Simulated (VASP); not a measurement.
# Si13Ge3 (P1) in VASP: further runs

The runs below take Si13Ge3 through relaxation of volume and atoms at fixed shape, single point, with PBEsol, HSE06.

Everything below comes from runs of VASP 6.6.1. Logs are shortened: lines on timing, memory, paths and dates and some standing lists are left out, and cuts for length are marked.

### Step 1. The cell of the first run

The typed cell holds 64 atoms: a = 10.958 Å, b = 10.958 Å, c = 10.958 Å, α = 90.00°, β = 90.00°, γ = 90.00°.

### Step 2. Relaxation of volume and atoms at fixed shape, PBEsol

Input file INCAR:

```
SYSTEM = Si13Ge3
ALGO     = Normal         ! electronic algorithm
EDIFF    = 1E-7           ! SCF threshold, eV
EDIFFG   = -0.03          ! ionic threshold
ENCUT    = 600            ! plane-wave cutoff, eV
GGA      = PS             ! functional
IBRION   = 2              ! ionic algorithm
ISIF     = 8              ! what is computed and relaxed
ISMEAR   = -1             ! smearing method
ISYM     = 0            
LASPH    = .True.         ! aspherical terms in the spheres
LCHARG   = .False.        ! write CHGCAR
LREAL    = Auto         
LUSENCCL = .False.      
LWAVE    = .False.        ! write WAVECAR
NELM     = 100            ! most SCF steps
NSW      = 100            ! ionic steps
PREC     = Accurate       ! precision mode
SIGMA    = 0.05           ! smearing width, eV
```

Input file KPOINTS:

```
Automatic mesh
0
Gamma
  1 1 1
  0.25 0.25 0.25
```

Input file POSCAR:

```
Si13Ge3
1.0
   10.9578440000      0.0000000000      0.0000000000
    0.0000000000     10.9578440000      0.0000000000
    0.0000000000      0.0000000000     10.9578440000
Si Ge
52 12
Direct
    0.9989130000      0.0000850000      0.0008450000
    0.0042960000      0.5007860000      0.0014390000
    0.0006250000      0.5000980000      0.5022970000
    0.4988030000      0.0005780000      0.9969070000
    0.5001040000      0.9988750000      0.4995530000
    0.4980350000      0.4985080000      0.0030240000
    0.1228770000      0.1284440000      0.1266740000
    0.1243430000      0.1248840000      0.6228110000
    0.1259250000      0.6252020000      0.6270790000
    0.6242540000      0.1238910000      0.1244940000
    0.6214750000      0.1241660000      0.6278530000
    0.6245800000      0.6259850000      0.1252520000
    0.6247180000      0.6251990000      0.6243900000
    0.2539530000      0.2463500000      0.9992170000
    0.2490930000      0.2494480000      0.5003940000
    0.2486270000      0.7503690000      0.5010240000
    0.7525570000      0.2499250000      0.0030630000
    0.7482130000      0.2524480000      0.4977670000
    0.7501870000      0.7464910000      0.0013510000
    0.7493110000      0.7483890000      0.5000080000
    0.3742770000      0.3755380000      0.1242980000
    0.3737560000      0.8726370000      0.1280250000
    0.3775800000      0.8724530000      0.6240800000
    0.8749560000      0.3763130000      0.1235260000
    0.8792660000      0.8716110000      0.1229070000
    0.8767730000      0.8729380000      0.6235700000
    0.2499420000      0.9990460000      0.7463460000
    0.2491110000      0.4975850000      0.2474860000
    0.2509690000      0.4965560000      0.7505100000
    0.7504280000      0.5001600000      0.2501950000
    0.7500630000      0.4978040000      0.7513610000
    0.3735700000      0.1271050000      0.3773460000
    0.3742990000      0.1243530000      0.8776630000
    0.3760320000      0.6235030000      0.3756810000
    0.3757600000      0.6251420000      0.8747680000
    0.8758980000      0.1275690000      0.3725500000
    0.8740300000      0.1267400000      0.8784210000
    0.8753290000      0.6277220000      0.3761870000
    0.8764160000      0.6241930000      0.8759700000
    0.9983670000      0.2513850000      0.2514560000
    0.9998810000      0.2503170000      0.7510360000
    0.9998640000      0.7485830000      0.7510930000
    0.4989190000      0.2504780000      0.2497820000
    0.4972990000      0.2521760000      0.7504590000
    0.5014600000      0.7485850000      0.2535920000
    0.5000190000      0.7491480000      0.7467790000
    0.1225710000      0.3735490000      0.3740830000
    0.1268870000      0.3748270000      0.8763970000
    0.1262730000      0.8730370000      0.3780010000
    0.6271870000      0.3711450000      0.3752880000
    0.6240910000      0.3769040000      0.8751760000
    0.6246650000      0.8735260000      0.8730010000
    0.9996300000      0.0034790000      0.4985750000
    0.4999800000      0.4985270000      0.4972490000
    0.1257730000      0.6250610000      0.1213380000
    0.2520130000      0.7510610000      0.0009180000
    0.3765830000      0.3734400000      0.6230360000
    0.8759490000      0.3745120000      0.6263730000
    0.2500610000      0.0010360000      0.2524930000
    0.7487590000      0.0025220000      0.2517190000
    0.7520090000      0.9999240000      0.7495090000
    0.0020920000      0.7524330000      0.2507030000
    0.1230570000      0.8753260000      0.8733280000
    0.6285430000      0.8747570000      0.3747020000
```

Potentials or basis: VASP PAW PBE potentials, release 64 (Si, Ge_d).

The run is started by

```
cat potpaw_PBE.64/Si/POTCAR potpaw_PBE.64/Ge_d/POTCAR > POTCAR
mpirun -np 1 vasp_std > vasp.out
```

OUTCAR:

```text
SYSTEM = Si13Ge3
   EDIFF = 1E-7
   EDIFFG = -0.03
   ENCUT = 600
   GGA = PS
   IBRION = 2
   ISIF = 8
   ISMEAR = -1
   ISYM = 0
   LASPH = .True.
   LREAL = Auto
   NELM = 100
   NSW = 100
   PREC = Accurate

 ion  position               nearest neighbor table
   1  0.999  0.000  0.001-  25 2.34  37 2.37  63 2.38   7 2.39
   2  0.004  0.501  0.001-  55 2.31  48 2.36  24 2.38  39 2.38
   3  0.001  0.500  0.502-  58 2.37   9 2.37  47 2.38  38 2.40
   4  0.499  0.001  0.997-  33 2.33  10 2.38  52 2.38  22 2.43
   5  0.500  0.999  0.500-  23 2.36  11 2.37  32 2.39  64 2.39
   6  0.498  0.499  0.003-  21 2.33  51 2.38  12 2.38  35 2.39
[... 56 lines left out ...]
  63  0.123  0.875  0.873-  42 2.35   1 2.38  27 2.39  56 2.41
  64  0.629  0.875  0.375-  60 2.35  20 2.36  45 2.37   5 2.39

IMPORTANT INFORMATION: All symmetrisations will be switched off!
NOSYMM: (Re-)initialisation of all symmetry stuff for point group C_1.

----------------------------------------------------------------------------------------

                                     Primitive cell

  volume of cell :    1315.7559

  direct lattice vectors                    reciprocal lattice vectors
    10.957844000  0.000000000  0.000000000     0.091258828  0.000000000  0.000000000
     0.000000000 10.957844000  0.000000000     0.000000000  0.091258828  0.000000000
     0.000000000  0.000000000 10.957844000     0.000000000  0.000000000  0.091258828

  length of vectors
    10.957844000 10.957844000 10.957844000     0.091258828  0.091258828  0.091258828

  position of ions in fractional coordinates (direct lattice)
     0.998913000  0.000085000  0.000845000
     0.004296000  0.500786000  0.001439000
     0.000625000  0.500098000  0.502297000
     0.498803000  0.000578000  0.996907000
     0.500104000  0.998875000  0.499553000
     0.498035000  0.498508000  0.003024000
[... 56 lines left out ...]
     0.123057000  0.875326000  0.873328000
     0.628543000  0.874757000  0.374702000

  ion indices of the primitive-cell ions
   primitive index   ion index
                 1           1
                 2           2
                 3           3
                 4           4
                 5           5
                 6           6
[... 56 lines left out ...]
                63          63
                64          64

----------------------------------------------------------------------------------------

[... 67 lines left out ...]
     AMIX     =   0.40;   BMIX     =  1.00
     AMIX_MAG =   1.60;   BMIX_MAG =  1.00
  volume/ion in A,a.u.               =      20.56       138.74
  Fermi-wavevector in a.u.,A,eV,Ry     =   1.078315  2.037720 15.820356  1.162763
  Thomas-Fermi vector in A             =   2.214250
   LORBIT       =      0    0 simple, 1 ext, 2 COOP (PROOUT), +10 PAW based schemes
   GGA     = PS    functional components
   LHFCALC =     F    Hartree Fock is set to
   AEXX    =    0.0000 exact exchange contribution
   IVDW    =     0    specifies the selected vdW correction
   LEPSILON=     F    determine dielectric tensor
   LRPA    =     F    only Hartree local field effects (RPA)
 conjugate gradient relaxation of ions
 non-spin polarized calculation
  energy-cutoff  :      600.00
  volume of cell :     1315.76
 maximum number of plane-waves:     43918
 NGX is ok and might be reduce to    90

--------------------------------------- Ionic step        1  -------------------------------------------

 number of electron     375.9999986 magnetization

 Free energy of the ion-electron system (eV)
  ---------------------------------------------------
  ext. energy  EPLUGINS =         0.00000000
  ---------------------------------------------------
  free energy    TOTEN  =      -356.95829219 eV

  energy without entropy =     -356.95815512  energy(sigma->0) =     -356.95822366

------------------------ aborting loop because EDIFF is reached ----------------------------------------

  FORCE on cell =-STRESS in cart. coord.  units (eV):
  Direction    XX          YY          ZZ          XY          YZ          ZX
  --------------------------------------------------------------------------------------
  -------------------------------------------------------------------------------------
  Total       -1.1750761     -1.1636686     -1.2094276      0.5862169     -0.7051578      0.2993409
  in kB       -1.4308734     -1.4169827     -1.4727028      0.7138280     -0.8586607      0.3645032
  external PRESSURE =      -1.4401863 kB  Pullay stress =       0.0000000 kB
[... 275 lines left out ...]
  FREE ENERGIE OF THE ION-ELECTRON SYSTEM (eV)
  ---------------------------------------------------
  free  energy   TOTEN  =      -357.5467323816 eV

  energy  without entropy=     -357.5465914365  energy(sigma->0) =     -357.54666191

[... ionic steps 4 to 9 ...]

--------------------------------------- Ionic step       10  -------------------------------------------

 number of electron     376.0000044 magnetization

------------------------ aborting loop because EDIFF is reached ----------------------------------------
[... 191 lines left out ...]
--------------------------------------- Ionic step       12  -------------------------------------------

 number of electron     376.0000046 magnetization

 Free energy of the ion-electron system (eV)
  ---------------------------------------------------
  ext. energy  EPLUGINS =         0.00000000
  ---------------------------------------------------
  free energy    TOTEN  =      -357.64149288 eV

  energy without entropy =     -357.64133965  energy(sigma->0) =     -357.64141627

 E-fermi :   5.8222     XC(G=0):  -9.6789

 val. band max:        5.3113890035   @ k =   0.2500  -0.2500   0.2500
 cond. band min:       6.3070878246   @ k =  -0.2500  -0.2500   0.2500
 fundamental gap:      0.9956988211
 Fermi energy:         5.8222306677

 k-point     1 :       0.2500    0.2500    0.2500
  band No.  band energies     occupation
      1     -18.7377      2.00000
      2     -18.7072      2.00000
      3     -18.7069      2.00000
      4     -18.7019      2.00000
      5     -18.6864      2.00000
      6     -18.6230      2.00000
[... 801 lines left out ...]
    199       7.4274      0.00000
    200       7.4515      0.00000
 [bands above 200 left out]

------------------------ aborting loop because EDIFF is reached ----------------------------------------

  FORCE on cell =-STRESS in cart. coord.  units (eV):
  Direction    XX          YY          ZZ          XY          YZ          ZX
  --------------------------------------------------------------------------------------
  -------------------------------------------------------------------------------------
  Total        0.2349926      0.2535491      0.2326996     -0.0441400      0.0883362      0.0516963
  in kB        0.2870382      0.3097044      0.2842373     -0.0539161      0.1079006      0.0631459
  external PRESSURE =       0.2936599 kB  Pullay stress =       0.0000000 kB
[... 79 lines left out ...]
  FREE ENERGIE OF THE ION-ELECTRON SYSTEM (eV)
  ---------------------------------------------------
  free  energy   TOTEN  =      -357.6414928815 eV

  energy  without entropy=     -357.6413396518  energy(sigma->0) =     -357.64141627

 reached required accuracy - stopping structural energy minimisation
```

Wall time 25 min (1 × NVIDIA H100 80GB with 1 thread of AMD EPYC 7R13 (Zen 3), shared host); peak memory 2.5 GiB.

What came out:

```yaml
Free_energy: -357.6415 eV
Relaxed_volume: 20.49 Å³/atom
Relaxed_cell: a = 10.946 Å, b = 10.946 Å, c = 10.946 Å, α = 90.00°, β = 90.00°, γ = 90.00°
Space_group_after_relaxing_to_0.1_Å: P1 (No. 1)
Energy_gained_by_relaxing: 10.7 meV/atom
Ionic_steps: 12
Pressure_after_relaxing: 0.0 GPa
Largest_force_after_relaxing: 0.029 eV/Å
Band_gap_on_the_k_mesh: 1.00 eV
```

Forces in eV/Å, atoms in the order of the input:
```
Si   0.003 -0.019  0.004
Si   0.001 -0.002  0.001
Si   0.003  0.000 -0.013
Si  -0.017  0.004  0.024
Si  -0.007 -0.013 -0.005
Si   0.002 -0.007  0.000
Si   0.003 -0.007 -0.002
Si   0.000 -0.001 -0.010
Si   0.001  0.007  0.000
Si   0.002  0.001  0.003
Si   0.009  0.006 -0.005
Si   0.004 -0.004 -0.005
Si  -0.005  0.009  0.004
Si   0.001  0.023 -0.006
Si  -0.001 -0.009 -0.003
Si   0.008  0.007 -0.002
Si   0.001 -0.001  0.008
Si  -0.001 -0.003  0.005
Si  -0.003  0.010 -0.005
Si   0.003  0.004 -0.005
Si  -0.003  0.008  0.006
Si   0.001  0.004  0.000
Si   0.000 -0.007  0.001
Si   0.003 -0.012  0.012
Si   0.000 -0.001  0.011
Si  -0.003 -0.004 -0.018
Si  -0.001  0.000  0.006
Si  -0.002 -0.002  0.016
Si  -0.015  0.007  0.000
Si  -0.006 -0.008  0.006
Si   0.007  0.008 -0.010
Si  -0.006 -0.005 -0.002
Si   0.011  0.013 -0.005
Si  -0.006  0.003  0.000
Si  -0.009  0.003 -0.011
Si   0.019 -0.001  0.009
Si   0.007 -0.009 -0.002
Si  -0.002  0.006 -0.002
Si   0.008  0.003  0.006
Si   0.009 -0.004  0.006
Si   0.012  0.000 -0.014
Si   0.010 -0.007 -0.003
Si  -0.003  0.005  0.003
Si   0.000  0.000  0.001
Si  -0.005 -0.005  0.003
Si  -0.018  0.011 -0.001
Si   0.004 -0.007 -0.005
Si  -0.008  0.005  0.000
Si  -0.002  0.001 -0.002
Si  -0.007  0.004  0.013
Si   0.009 -0.005 -0.001
Si  -0.001  0.004  0.001
Ge   0.012  0.003  0.004
Ge   0.004  0.010 -0.009
Ge  -0.010  0.002  0.008
Ge  -0.008  0.006  0.005
Ge  -0.008  0.002 -0.006
Ge   0.003  0.007 -0.008
Ge   0.000 -0.006 -0.004
Ge   0.012 -0.012  0.000
Ge   0.005 -0.001 -0.014
Ge  -0.007 -0.003 -0.003
Ge  -0.014 -0.012  0.011
Ge  -0.002 -0.012  0.000
```

The path:
```csv
step,energy change (eV),largest force (eV/Å),pressure (GPa),volume (Å³)
1,0.0000,1.1742,-0.14,1315.76
2,-0.5805,0.3334,-0.01,1312.24
3,-0.5884,0.3340,0.02,1311.77
4,-0.6511,0.1392,0.01,1311.95
5,-0.6594,0.1423,0.00,1312.04
6,-0.6709,0.0653,-0.01,1312.18
7,-0.6733,0.0807,-0.01,1312.27
8,-0.6781,0.0453,0.01,1312.00
9,-0.6789,0.0601,0.02,1311.84
10,-0.6812,0.0307,-0.02,1312.37
11,-0.6816,0.0383,-0.04,1312.67
12,-0.6832,0.0294,0.03,1311.67
```

Levels at points of the mesh, in eV from the valence-band top:
| k point | band 186 | band 187 | band 188 | band 189 | band 190 | band 191 |
| --- | --- | --- | --- | --- | --- | --- |
| (0.25, 0.25, 0.25) | -0.48 | -0.01 | 0.00 | 1.05 | 1.06 | 1.06 |

Caveat: the PAW data sets were made with another functional, which shifts forces and pressure a little; a shifted mesh leaves out Γ, where band edges can lie. A k mesh can miss the band edges.

(Part 1 of 2 ends here.)
